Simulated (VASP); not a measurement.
# In3GaP4 in VASP: notebook, part 2 of 2

VASP 6.6.1. Earlier steps stand in the parts before.

### 3 Single point, PBE

Contents of INCAR:

```
PREC = Accurate ; ENCUT = 520
EDIFF = 1E-6 ; ISMEAR = 0
SIGMA = 0.1 ; LREAL = False
LASPH = True ; NELM = 80
ALGO = Normal ; ISIF = 2
LWAVE = False ; LCHARG = True
GGA = PE ; LELF = True
LVHAR = True ; NBANDS = 46
```

Contents of KPOINTS:

```
Automatic mesh
0
Gamma
  2 2 2
```

Contents of POSCAR:

```
In3GaP4
1.0
    5.8475558860      0.0000359806      0.0001892434
    0.0000342677      5.8470161671     -0.0001557817
    0.0001891724     -0.0001493310      5.8474774030
In Ga P
3 1 4
Direct
    0.5000022164      0.0000033734      0.5000162528
    0.4999878930      0.4999884760      0.0000070632
    0.0000085072      0.5000197597      0.4999823083
   -0.0000185806      0.0000060551     -0.0000070994
    0.2389643063      0.7610379148      0.7610527939
    0.2389588860      0.2389365278      0.2389611101
    0.7610369428      0.7610414148      0.2389520364
    0.7610598288      0.2389664783      0.7610355347
```

Potentials or basis: VASP PAW PBE potentials, release 64 (In_d, Ga_d, P).

On the command line:

```sh
$ cat potpaw_PBE.64/In_d/POTCAR potpaw_PBE.64/Ga_d/POTCAR potpaw_PBE.64/P/POTCAR > POTCAR
$ mpirun -np 1 vasp_std > vasp.out
```

OUTCAR:

```text
PREC = Accurate
   ENCUT = 520
   EDIFF = 1E-6
   ISMEAR = 0
   LREAL = False
   LASPH = True
   NELM = 80
   ISIF = 2
   GGA = PE

 ion  position               nearest neighbor table
   1  0.500  0.000  0.500-   7 2.57   5 2.57   8 2.57   6 2.57
   2  0.500  0.500  0.000-   8 2.57   6 2.57   5 2.57   7 2.57
   3  0.000  0.500  0.500-   6 2.57   7 2.57   5 2.57   8 2.57
   4  1.000  0.000  1.000-   5 2.42   8 2.42   7 2.42   6 2.42
   5  0.239  0.761  0.761-   4 2.42   1 2.57   3 2.57   2 2.57
   6  0.239  0.239  0.239-   4 2.42   3 2.57   2 2.57   1 2.57
   7  0.761  0.761  0.239-   4 2.42   1 2.57   3 2.57   2 2.57
   8  0.761  0.239  0.761-   4 2.42   2 2.57   1 2.57   3 2.57

  LATTYP: Found a base centered monoclinic cell.
 ALAT       =    27.4266114739
 B/A-ratio  =     0.3015284967
 C/A-ratio  =     0.3692729313
 COS(beta)  =    -0.9847339192

  Lattice vectors:

 A1 = (   5.8472118089,   5.8473508097, -11.6949213443)
 A2 = (  11.6949568673,   5.8472374593,  -5.8472546979)
 A3 = (  -5.8474009813,  -5.8472014787,   5.8474439413)

Analysis of symmetry for initial positions (statically):
=====================================================================
 Subroutine PRICEL returns:
 Original cell was already a primitive cell.

 Routine SETGRP: Setting up the symmetry group for a
 base centered monoclinic supercell.

 Subroutine GETGRP returns: Found  1 space group operations
 (whereof  1 operations were pure point group operations)
 out of a pool of  4 trial point group operations.

The static configuration has the point symmetry C_1 .

Analysis of symmetry for dynamics (positions and initial velocities):
=====================================================================
 Subroutine PRICEL returns:
 Original cell was already a primitive cell.
[... 125 lines left out ...]
  Fermi-wavevector in a.u.,A,eV,Ry     =   1.164734  2.201027 18.457721  1.356604
  Thomas-Fermi vector in A             =   2.301268
   LORBIT       =      0    0 simple, 1 ext, 2 COOP (PROOUT), +10 PAW based schemes
   GGA     = PE    functional components
   LHFCALC =     F    Hartree Fock is set to
   AEXX    =    0.0000 exact exchange contribution
   IVDW    =     0    specifies the selected vdW correction
   LEPSILON=     F    determine dielectric tensor
   LRPA    =     F    only Hartree local field effects (RPA)
 non-spin polarized calculation
 Gauss-broadening in eV      SIGMA  =   0.10
  energy-cutoff  :      520.00
  volume of cell :      199.93
 maximum number of plane-waves:      5449
 NGX is ok and might be reduce to    48

 number of electron      71.9999970 magnetization

 Free energy of the ion-electron system (eV)
  ---------------------------------------------------
  ext. energy  EPLUGINS =         0.00000000
  ---------------------------------------------------
  free energy    TOTEN  =       -33.71491638 eV

  energy without entropy =      -33.71491272  energy(sigma->0) =      -33.71491455

 E-fermi :   4.9678     XC(G=0):  -9.1957

 val. band max:        4.6627572863   @ k =   0.0000   0.0000   0.0000
 cond. band min:       5.2556659648   @ k =   0.0000   0.0000   0.0000
 fundamental gap:      0.5929086785
 Fermi energy:         4.9678380180

 k-point     1 :       0.0000    0.0000    0.0000
  band No.  band energies     occupation
      1      -9.9263      2.00000
      2      -9.9263      2.00000
      3      -9.9263      2.00000
      4      -9.8423      2.00000
      5      -9.8423      2.00000
      6      -9.5959      2.00000
[... 381 lines left out ...]
     45       9.3104      0.00000
     46       9.6880      0.00000

------------------------ aborting loop because EDIFF is reached ----------------------------------------

  FORCE on cell =-STRESS in cart. coord.  units (eV):
  Direction    XX          YY          ZZ          XY          YZ          ZX
  --------------------------------------------------------------------------------------
  -------------------------------------------------------------------------------------
  Total       -0.0143403     -0.0086780     -0.0136958     -0.0010226      0.0027124     -0.0037922
  in kB       -0.1149192     -0.0695431     -0.1097540     -0.0081950      0.0217362     -0.0303892
  external PRESSURE =      -0.0980721 kB  Pullay stress =       0.0000000 kB

 VOLUME and BASIS-vectors are now :
 -----------------------------------------------------------------------------
  energy-cutoff  :      520.00
  volume of cell :      199.93
      direct lattice vectors                 reciprocal lattice vectors
     5.847555886  0.000035981  0.000189243     0.171011619 -0.000001002 -0.000005532
     0.000034268  5.847016167 -0.000155782    -0.000001052  0.171027405  0.000004368
     0.000189172 -0.000149331  5.847477403    -0.000005535  0.000004556  0.171013915

 POSITION                                       TOTAL-FORCE (eV/Angst)
 -----------------------------------------------------------------------------------
      2.92389     -0.00004      2.92393        -0.000048      0.000076     -0.000047
      2.92372      2.92346      0.00006         0.000178      0.000191     -0.000025
      0.00016      2.92355      2.92356        -0.000067     -0.000045      0.000326
      5.84764     -0.00008      5.84763         0.000404     -0.000139      0.000195
      1.39753      4.44970      4.45017         0.000977     -0.001154     -0.001328
      1.39738      1.39704      1.39733         0.001143      0.001112      0.001076
      4.45028      4.44981      1.39729        -0.001173     -0.001202      0.001079
      4.45049      1.39715      4.45024        -0.001414      0.001160     -0.001277
 -----------------------------------------------------------------------------------
    total drift:                                0.000005      0.000008      0.000015

  FREE ENERGIE OF THE ION-ELECTRON SYSTEM (eV)
  ---------------------------------------------------
  free  energy   TOTEN  =       -33.7149163822 eV

  energy  without entropy=      -33.7149127234  energy(sigma->0) =      -33.71491455
```

OSZICAR:

```text
N       E                     dE             d eps       ncg     rms          rms(c)
DAV:   1     0.686929095533E+03    0.68693E+03   -0.32552E+04   772   0.189E+03
DAV:   2     0.697665007102E+02   -0.61716E+03   -0.59875E+03   752   0.504E+02
DAV:   3    -0.288509968426E+02   -0.98617E+02   -0.95851E+02   844   0.196E+02
DAV:   4    -0.350873238428E+02   -0.62363E+01   -0.61911E+01   944   0.479E+01
DAV:   5    -0.353360648231E+02   -0.24874E+00   -0.24858E+00  1070   0.977E+00    0.109E+01
DAV:   6    -0.337928678897E+02    0.15432E+01   -0.30285E+00  1048   0.170E+01    0.616E+00
DAV:   7    -0.337131986747E+02    0.79669E-01   -0.13690E+00  1084   0.483E+00    0.240E+00
DAV:   8    -0.337137106097E+02   -0.51194E-03   -0.17673E-01  1024   0.370E+00    0.101E+00
DAV:   9    -0.337153646039E+02   -0.16540E-02   -0.42350E-02   966   0.236E+00    0.400E-01
DAV:  10    -0.337145443303E+02    0.82027E-03   -0.95756E-03  1034   0.982E-01    0.162E-01
DAV:  11    -0.337148979545E+02   -0.35362E-03   -0.15686E-03   964   0.199E-01    0.116E-01
DAV:  12    -0.337148745227E+02    0.23432E-04   -0.33769E-04  1006   0.139E-01    0.115E-01
DAV:  13    -0.337149355405E+02   -0.61018E-04   -0.17216E-04   808   0.559E-02    0.883E-02
DAV:  14    -0.337149155372E+02    0.20003E-04   -0.63223E-05   904   0.394E-02    0.147E-02
DAV:  15    -0.337149163822E+02   -0.84501E-06   -0.65659E-06   734   0.130E-02
   1 F= -.33714916E+02 E0= -.33714915E+02  d E =-.365881E-05
```

stdout:

```text
POSCAR found type information on POSCAR InGaP
 POSCAR found :  3 types and       8 ions
 scaLAPACK will be used
 LDA part: xc-table for (Slater+PW92), standard interpolation
 POSCAR, INCAR and KPOINTS ok, starting setup
 FFT: planning ... GRIDC
 FFT: planning ... GRID_SOFT
 FFT: planning ... GRID
 WAVECAR not read
 entering main loop
```

It took 92 s on 1 thread of AMD EPYC 9755, shared host; peak memory 0.31 GiB.

Results:

| Quantity | Value |
| --- | --- |
| Free energy | -33.7149 eV |
| Pressure | 0.0 GPa |
| Band gap on the k mesh | 0.59 eV |

Forces in eV/Å, atoms in the order of the input:
```
In   0.000  0.000  0.000
In   0.000  0.000  0.000
In   0.000  0.000  0.000
Ga   0.000  0.000  0.000
P    0.001 -0.001 -0.001
P    0.001  0.001  0.001
P   -0.001 -0.001  0.001
P   -0.001  0.001 -0.001
```

Levels at points of the mesh, in eV from the valence-band top:
| k point | band 34 | band 35 | band 36 | band 37 | band 38 | band 39 |
| --- | --- | --- | --- | --- | --- | --- |
| (0.00, 0.00, 0.00) | 0.00 | 0.00 | 0.00 | 0.59 | 1.81 | 1.81 |
| (0.50, 0.00, 0.00) | -1.51 | -1.19 | -1.19 | 2.37 | 2.39 | 3.05 |
| (0.00, 0.00, 0.50) | -1.51 | -1.19 | -1.19 | 2.37 | 2.39 | 3.05 |
| (0.00, 0.50, 0.00) | -1.51 | -1.19 | -1.19 | 2.37 | 2.38 | 3.05 |
| (0.50, 0.50, 0.00) | -1.13 | -1.00 | -0.68 | 2.62 | 2.64 | 3.17 |
| (0.00, 0.50, 0.50) | -1.13 | -1.00 | -0.68 | 2.62 | 2.64 | 3.17 |
| (0.50, 0.00, 0.50) | -1.13 | -1.00 | -0.68 | 2.62 | 2.64 | 3.17 |
| (0.50, 0.50, 0.50) | -0.83 | -0.72 | -0.72 | 1.01 | 1.49 | 1.49 |

Caveat: the k points lie up to 0.54 Å⁻¹ apart; semilocal functionals underestimate gaps, and a narrow one can read as zero; spin-orbit coupling is left out, which moves the levels of the heavy elements. A k mesh can miss the band edges.
